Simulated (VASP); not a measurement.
Here is a VASP 6.6.1 calculation.

File INCAR:

```
SYSTEM = SiO3
PREC     = Accurate       ! precision mode
ENCUT    = 600            ! plane-wave cutoff, eV
EDIFF    = 1E-6           ! SCF threshold, eV
ISMEAR   = 0              ! smearing method
SIGMA    = 0.1            ! smearing width, eV
LREAL    = .False.        ! projectors in reciprocal space
LASPH    = .True.         ! aspherical terms in the spheres
NELM     = 120            ! most SCF steps
ALGO     = Normal         ! electronic algorithm
ISIF     = 2              ! what is computed and relaxed
LWAVE    = .False.        ! write WAVECAR
LCHARG   = .False.        ! write CHGCAR
GGA      = PE             ! functional
NBANDS   = 19             ! bands
GGA_COMPAT= .False.
```

The input KPOINTS:

```
Automatic mesh
0
Gamma
  6 6 6
  0 0 0
```

File POSCAR:

```
SiO3
1.0
    3.4695691939      0.0000000000      0.0000000000
    0.0000000000      3.4695691939      0.0000000000
    0.0000000000      0.0000000000      3.4695691939
Si O
1 3
Direct
    0.0000000000      0.0000000000      0.0000000000
    0.0000000000      0.5000000000      0.0000000000
    0.0000000000      0.0000000000      0.5000000000
    0.5000000000      0.0000000000      0.0000000000
```

Potentials or basis: VASP PAW PBE potentials, release 64 (Si, O).

Command:

```bash
$ cat potpaw_PBE.64/Si/POTCAR potpaw_PBE.64/O/POTCAR > POTCAR
$ mpirun -np 1 vasp_std > vasp.out
```

(1) Predict the band gap on the k mesh.

(2) Predict the pressure.

Answers

(1) zero (band 11 reaches 3.06 eV, above the bottom of band 12 at 1.70 eV).

(2) 0.0 GPa.

Timing: the PBE single point behind this (4 atoms in its input) took 7.5 s on one MPI rank of Intel Xeon 6975P-C (Granite Rapids). The host was shared with other jobs.
